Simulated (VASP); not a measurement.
# W2O (P4/mmm) in VASP: a series of runs

The runs below take W2O through single point, with PBE.

Everything below comes from runs of VASP 6.6.1. Logs are shortened: lines on timing, memory, paths and dates and some standing lists are left out, and cuts for length are marked.

### 1 The cell of the first run

The structure is tetragonal, space group P4/mmm (No. 123). The conventional cell has a = 2.663 Å, b = 2.663 Å, c = 5.796 Å, α = 90.00°, β = 90.00°, γ = 90.00°. W (site symmetry 4mm) has 4 O at 2.50 Å and 6 W at 2.51 to 3.28 Å within 3.3 Å. O (site symmetry 4/mmm) has 8 W at 2.50 Å and 4 O at 2.66 Å within 3.3 Å.

The cell was generated, and may not be a known phase.

### 2 Single point, PBE

The input, INCAR:

```
PREC = Accurate ; ENCUT = 600
EDIFF = 1E-6 ; ISMEAR = 0
SIGMA = 0.2 ; LREAL = F
LASPH = T ; NELM = 120
ALGO = Normal ; ISIF = 2
LWAVE = F ; LCHARG = F
GGA = PE ; NBANDS = 24
GGA_COMPAT = F
```

The input, KPOINTS:

```
Automatic mesh
0
Gamma
  7 7 4
```

The input, POSCAR:

```
W2O
1.0
    2.6629835891      0.0000000000      0.0000000000
    0.0000000000      2.6629835891      0.0000000000
    0.0000000000      0.0000000000      5.7956484731
W O
2 1
Direct
    0.5000000000      0.5000000000      0.7830805704
    0.5000000000      0.5000000000      0.2169194296
    0.0000000000      0.0000000000      0.5000000000
```

Potentials or basis: VASP PAW PBE potentials, release 64 (W_sv, O).

On the command line:

```console
> cat potpaw_PBE.64/W_sv/POTCAR potpaw_PBE.64/O/POTCAR > POTCAR
> mpirun -np 1 vasp_std > vasp.out
```

OUTCAR:

```text
PREC = Accurate
   ENCUT = 600
   EDIFF = 1E-6
   ISMEAR = 0
   LREAL = F
   LASPH = T
   NELM = 120
   ISIF = 2
   GGA = PE

 ion  position               nearest neighbor table
   1  0.500  0.500  0.783-   3 2.50   3 2.50   3 2.50   3 2.50   2 2.51   2 3.28
   2  0.500  0.500  0.217-   3 2.50   3 2.50   3 2.50   3 2.50   1 2.51   1 3.28
   3  0.000  0.000  0.500-   1 2.50   2 2.50   1 2.50   2 2.50   1 2.50   2 2.50   1 2.50   2 2.50

  LATTYP: Found a simple tetragonal cell.
 ALAT       =     2.6629835891
 C/A-ratio  =     2.1763740854

  Lattice vectors:

 A1 = (   2.6629835891,   0.0000000000,   0.0000000000)
 A2 = (   0.0000000000,   2.6629835891,   0.0000000000)
 A3 = (   0.0000000000,   0.0000000000,   5.7956484731)

Analysis of symmetry for initial positions (statically):
=====================================================================
 Subroutine PRICEL returns:
 Original cell was already a primitive cell.

 Routine SETGRP: Setting up the symmetry group for a
 simple tetragonal supercell.

 Subroutine GETGRP returns: Found 16 space group operations
 (whereof 16 operations were pure point group operations)
 out of a pool of 16 trial point group operations.

The static configuration has the point symmetry D_4h.

Analysis of symmetry for dynamics (positions and initial velocities):
=====================================================================
 Subroutine PRICEL returns:
 Original cell was already a primitive cell.

 Routine SETGRP: Setting up the symmetry group for a
 simple tetragonal supercell.

 Subroutine GETGRP returns: Found 16 space group operations
 (whereof 16 operations were pure point group operations)
 out of a pool of 16 trial point group operations.

The dynamic configuration has the point symmetry D_4h.

 Subroutine INISYM returns: Found 16 space group operations
 (whereof 16 operations are pure point group operations),
 and found     1 'primitive' translations

----------------------------------------------------------------------------------------

                                     Primitive cell

  volume of cell :      41.0997

  direct lattice vectors                    reciprocal lattice vectors
     2.662983589  0.000000000  0.000000000     0.375518649  0.000000000  0.000000000
     0.000000000  2.662983589  0.000000000     0.000000000  0.375518649  0.000000000
     0.000000000  0.000000000  5.795648473     0.000000000  0.000000000  0.172543246

  length of vectors
     2.662983589  2.662983589  5.795648473     0.375518649  0.375518649  0.172543246

  position of ions in fractional coordinates (direct lattice)
     0.500000000  0.500000000  0.783080570
     0.500000000  0.500000000  0.216919430
     0.000000000  0.000000000  0.500000000

  ion indices of the primitive-cell ions
   primitive index   ion index
                 1           1
                 2           2
                 3           3

----------------------------------------------------------------------------------------

 KPOINTS: Automatic mesh

Automatic generation of k-mesh.
 Grid dimensions read from file:
 generate k-points for:    7    7    4

 Generating k-lattice:

  Cartesian coordinates                     Fractional coordinates (reciprocal lattice)
     0.053645521  0.000000000  0.000000000     0.142857143  0.000000000  0.000000000
     0.000000000  0.053645521  0.000000000     0.000000000  0.142857143  0.000000000
     0.000000000  0.000000000  0.043135811     0.000000000  0.000000000  0.250000000

  Length of vectors
     0.053645521  0.053645521  0.043135811

  Shift w.r.t. Gamma in fractional coordinates (k-lattice)
     0.000000000  0.000000000  0.000000000

 Subroutine IBZKPT returns following result:
 ===========================================

 Found     30 irreducible k-points:

 Following reciprocal coordinates:
            Coordinates               Weight
  0.000000  0.000000  0.000000      1.000000
  0.142857  0.000000  0.000000      4.000000
  0.285714  0.000000  0.000000      4.000000
  0.428571  0.000000  0.000000      4.000000
  0.142857  0.142857  0.000000      4.000000
  0.285714  0.142857  0.000000      8.000000
[... 16 lines left out ...]
  0.285714  0.000000  0.500000      4.000000
  0.428571  0.000000  0.500000      4.000000
 [... further k-points ...]
   k-points           NKPTS =     30   k-points in BZ     NKDIM =     30   number of bands    NBANDS=     24
   number of dos      NEDOS =    301   number of ions     NIONS =      3
   total plane-waves  NPLWV =  27648
   dimension x,y,z NGX =    24 NGY =   24 NGZ =   48
   dimension x,y,z NGXF=    48 NGYF=   48 NGZF=   96
   ions per type =               2   1
   NGX,Y,Z   is equivalent  to a cutoff of  14.98, 14.98, 13.77 a.u.
   NGXF,Y,Z  is equivalent  to a cutoff of  29.97, 29.97, 27.54 a.u.
 SYSTEM =  unknown system
   PREC   = accura    normal or accurate (medium, high low for compatibility)
   ISTART =      0    job   : 0-new  1-cont  2-samecut
   ICHARG =      2    charge: 1-file 2-atom 10-const
   ISPIN  =      1    spin polarized calculation?
   LNONCOLLINEAR =      F non collinear calculations
   LSORBIT =      F    spin-orbit coupling
   LASPH  =      T    aspherical Exc in radial PAW
   ENCUT  =  600.0 eV  44.10 Ry    6.64 a.u.   5.32  5.32 11.58*2*pi/ulx,y,z
   NELM   =    120;   NELMIN=  2; NELMDL= -5     # of ELM steps
   EDIFF  = 0.1E-05   stopping-criterion for ELM
   LREAL  =      F    real-space projection
   EDIFFG = 0.1E-04   stopping-criterion for IOM
   NSW    =      0    number of steps for IOM
   IBRION =     -1    ionic relax: 0-MD 1-quasi-New 2-CG
   NFREE  =      0    steps in history (QN), initial steepest desc. (CG)
   ISIF   =      2    stress and relaxation
   ISYM   =      2    0-nonsym 1-usesym 2-fastsym
   POTIM  = 0.5000    time-step for ionic-motion
   TEBEG  =    0.0;   TEEND  =   0.0 temperature during run
   PSTRESS=    0.0 pullay stress
   NELECT =      34.0000    total number of electrons
   NUPDOWN=      -1.0000    fix difference up-down
   EMIN   =  10.00;   EMAX   =-10.00  energy-range for DOS
   EFERMI =   0.00;   METHOD = LEGACY
   ISMEAR =     0;   SIGMA  =   0.20  broadening in eV -4-tet -1-fermi 0-gaus
   EFERMI_NEDOS =   21; number of points for ismear=-14 and -15
   IALGO  =     38    algorithm
   IMIX   =      4    mixing-type and parameters
     AMIX     =   0.40;   BMIX     =  1.00
     AMIX_MAG =   1.60;   BMIX_MAG =  1.00
  volume/ion in A,a.u.               =      13.70        92.45
  Fermi-wavevector in a.u.,A,eV,Ry     =   1.536815  2.904158 32.134226  2.361799
  Thomas-Fermi vector in A             =   2.643411
   LORBIT       =      0    0 simple, 1 ext, 2 COOP (PROOUT), +10 PAW based schemes
   GGA     = PE    functional components
   LHFCALC =     F    Hartree Fock is set to
   AEXX    =    0.0000 exact exchange contribution
   IVDW    =     0    specifies the selected vdW correction
   LEPSILON=     F    determine dielectric tensor
   LRPA    =     F    only Hartree local field effects (RPA)
 non-spin polarized calculation
 Gauss-broadening in eV      SIGMA  =   0.20
  energy-cutoff  :      600.00
  volume of cell :       41.10
 maximum number of plane-waves:      1391
 NGX is ok and might be reduce to    24

 number of electron      34.0000002 magnetization

 Free energy of the ion-electron system (eV)
  ---------------------------------------------------
  ext. energy  EPLUGINS =         0.00000000
  ---------------------------------------------------
  free energy    TOTEN  =       -29.07450438 eV

  energy without entropy =      -29.02707582  energy(sigma->0) =      -29.05079010

 E-fermi :   9.9783     XC(G=0): -12.9910

 val. band max:        9.9564238681   @ k =   0.2857   0.2857   0.2500
 cond. band min:      10.0288252706   @ k =   0.1429   0.1429   0.0000
 fundamental gap:      0.0724014025
 Fermi energy:         9.9783178945

 k-point     1 :       0.0000    0.0000    0.0000
  band No.  band energies     occupation
      1     -64.5818      2.00000
      2     -64.4987      2.00000
      3     -29.3667      2.00000
      4     -28.3677      2.00000
      5     -28.2241      2.00000
      6     -28.2241      2.00000
[... 16 lines left out ...]
     23      14.0267      0.00000
     24      14.3554      0.00000

 k-point     2 :       0.1429    0.0000    0.0000
  band No.  band energies     occupation
      1     -64.5659      2.00000
      2     -64.4831      2.00000
      3     -29.3369      2.00000
      4     -28.4569      2.00000
      5     -28.3600      2.00000
      6     -28.3378      2.00000
[... 16 lines left out ...]
     23      13.6806      0.00000
     24      15.5044      0.00000

 k-point     3 :       0.2857    0.0000    0.0000
  band No.  band energies     occupation
      1     -64.5301      2.00000
      2     -64.4480      2.00000
      3     -29.2692      2.00000
      4     -28.9560      2.00000
      5     -28.8314      2.00000
      6     -28.2975      2.00000
[... 16 lines left out ...]
     23      13.7778      0.00000
     24      16.8123      0.00000

 k-point     4 :       0.4286    0.0000    0.0000
  band No.  band energies     occupation
      1     -64.5013      2.00000
      2     -64.4197      2.00000
      3     -29.3350      2.00000
      4     -29.2142      2.00000
      5     -29.1964      2.00000
      6     -28.2585      2.00000
[... 16 lines left out ...]
     23      14.3810      0.00000
     24      16.6378      0.00000

 k-point     5 :       0.1429    0.1429    0.0000
  band No.  band energies     occupation
      1     -64.5501      2.00000
      2     -64.4676      2.00000
      3     -29.3078      2.00000
      4     -28.4462      2.00000
      5     -28.4238      2.00000
      6     -28.3489      2.00000
[... 451 lines left out ...]
 k-point    22 :       0.1429    0.0000    0.5000
  band No.  band energies     occupation
      1     -64.5632      2.00000
      2     -64.4859      2.00000
      3     -29.2507      2.00000
      4     -28.4489      2.00000
      5     -28.4485      2.00000
      6     -28.3565      2.00000
[... 16 lines left out ...]
     23      13.5912      0.00000
     24      14.1047      0.00000

 k-point    23 :       0.2857    0.0000    0.5000
  band No.  band energies     occupation
      1     -64.5275      2.00000
      2     -64.4507      2.00000
      3     -29.1900      2.00000
      4     -28.9428      2.00000
      5     -28.8455      2.00000
      6     -28.3873      2.00000
[... 16 lines left out ...]
     23      13.7408      0.00000
     24      13.9514      0.00000

 k-point    24 :       0.4286    0.0000    0.5000
  band No.  band energies     occupation
      1     -64.4987      2.00000
      2     -64.4223      2.00000
      3     -29.3188      2.00000
      4     -29.2132      2.00000
      5     -29.1406      2.00000
      6     -28.3420      2.00000
[... 16 lines left out ...]
     23      14.4430      0.00000
     24      14.6317      0.00000

 [... further k-points ...]

------------------------ aborting loop because EDIFF is reached ----------------------------------------

  FORCE on cell =-STRESS in cart. coord.  units (eV):
  Direction    XX          YY          ZZ          XY          YZ          ZX
  --------------------------------------------------------------------------------------
  -------------------------------------------------------------------------------------
  Total        0.1165685      0.1165685      0.2494883      0.0000000      0.0000000      0.0000000
  in kB        4.5441497      4.5441497      9.7257191      0.0000000      0.0000000      0.0000000
  external PRESSURE =       6.2713395 kB  Pullay stress =       0.0000000 kB

 VOLUME and BASIS-vectors are now :
 -----------------------------------------------------------------------------
  energy-cutoff  :      600.00
  volume of cell :       41.10
      direct lattice vectors                 reciprocal lattice vectors
     2.662983589  0.000000000  0.000000000     0.375518649  0.000000000  0.000000000
     0.000000000  2.662983589  0.000000000     0.000000000  0.375518649  0.000000000
     0.000000000  0.000000000  5.795648473     0.000000000  0.000000000  0.172543246

 POSITION                                       TOTAL-FORCE (eV/Angst)
 -----------------------------------------------------------------------------------
      1.33149      1.33149      4.53846        -0.000000     -0.000000      0.016429
      1.33149      1.33149      1.25719         0.000000      0.000000     -0.016429
      0.00000      0.00000      2.89782         0.000000      0.000000      0.000000
 -----------------------------------------------------------------------------------
    total drift:                                0.000000     -0.000000     -0.000000

  FREE ENERGIE OF THE ION-ELECTRON SYSTEM (eV)
  ---------------------------------------------------
  free  energy   TOTEN  =       -29.0745043814 eV

  energy  without entropy=      -29.0270758151  energy(sigma->0) =      -29.05079010
```

Wall time 20 s (1 thread of Intel Xeon 8481C, shared host); peak memory 0.19 GiB.

Results:

```yaml
Free_energy: -29.0745 eV
Pressure: 0.6 GPa
Largest_force: 0.016 eV/Å
Band_gap_on_the_k_mesh: zero (bands 17 and 18 overlap by 1.34 eV)
```

Forces in eV/Å, atoms in the order of the input:
```
W    0.000  0.000  0.016
W    0.000  0.000 -0.016
O    0.000  0.000  0.000
```

Levels at points of the mesh, in eV from the Fermi level:
```
           k point  band 15  band 16  band 17  band 18  band 19  band 20
(0.00, 0.00, 0.00)    -3.94    -3.83    -1.77     1.73     1.73     3.47
(0.00, 0.00, 0.50)    -3.84    -3.59    -2.70     1.10     1.10     1.15
```

Caveat: spin-orbit coupling is left out, which moves the levels of the heavy elements.

### 3 Single point, PBE

This run uses another cell than the first one, of 17.58 Å³/atom.

The input, INCAR:

```
  PREC = Accurate
  ENCUT = 600
  EDIFF = 1E-6
  ISMEAR = 0
  SIGMA = 0.2
  LREAL = F
  LASPH = T
  NELM = 120
  ALGO = Normal
  ISIF = 2
  LWAVE = F
  LCHARG = F
  GGA = PE
  NBANDS = 24
  GGA_COMPAT = F
```

The input, KPOINTS:

```
regular mesh
0
Gamma
  6 6 5
```

The input, POSCAR:

```
W2O
1.0
    3.7114674668      0.0000000000      0.0000000000
    0.0000000000      3.7114674668      0.0000000000
    0.0000000000      0.0000000000      3.8282309184
W O
2 1
Direct
    0.5000000000      0.5000000000      0.5000000000
    0.0000000000      0.0000000000      0.5000000000
    0.5000000000      0.5000000000      0.0000000000
```

Potentials or basis: VASP PAW PBE potentials, release 64 (W_sv, O).

On the command line:

```console
> cat potpaw_PBE.64/W_sv/POTCAR potpaw_PBE.64/O/POTCAR > POTCAR
> mpirun -np 1 vasp_std > vasp.out
```

Wall time 26 s (1 thread of Intel Xeon 8481C, shared host); peak memory 0.2 GiB.

Results (log left out):

```yaml
Free_energy: -28.4029 eV
Pressure: 0.8 GPa
Band_gap_on_the_k_mesh: zero (bands 17 and 18 overlap by 2.41 eV)
```

Stress tensor (GPa, compression positive):
```
0.49 0.00 0.00
0.00 0.49 0.00
0.00 0.00 1.55
```

Levels at points of the mesh, in eV from the Fermi level:
```
           k point  band 13  band 14  band 15  band 16  band 17  band 18  band 19  band 20  band 21  band 22
(0.00, 0.00, 0.00)    -3.89    -3.84    -3.84    -1.28    -1.11    -1.11     2.89     2.89     4.99     5.92
(0.50, 0.00, 0.00)    -2.97    -1.67    -0.73    -0.54    -0.30    -0.02     0.15     0.30     0.86     0.99
(0.50, 0.50, 0.00)    -3.76    -3.58    -2.36    -2.36    -0.93     1.25     1.41     2.70     2.70     3.46
```

Caveat: spin-orbit coupling is left out, which moves the levels of the heavy elements.

The gap in the log of VASP goes by the Fermi energy; the results here count the filled bands.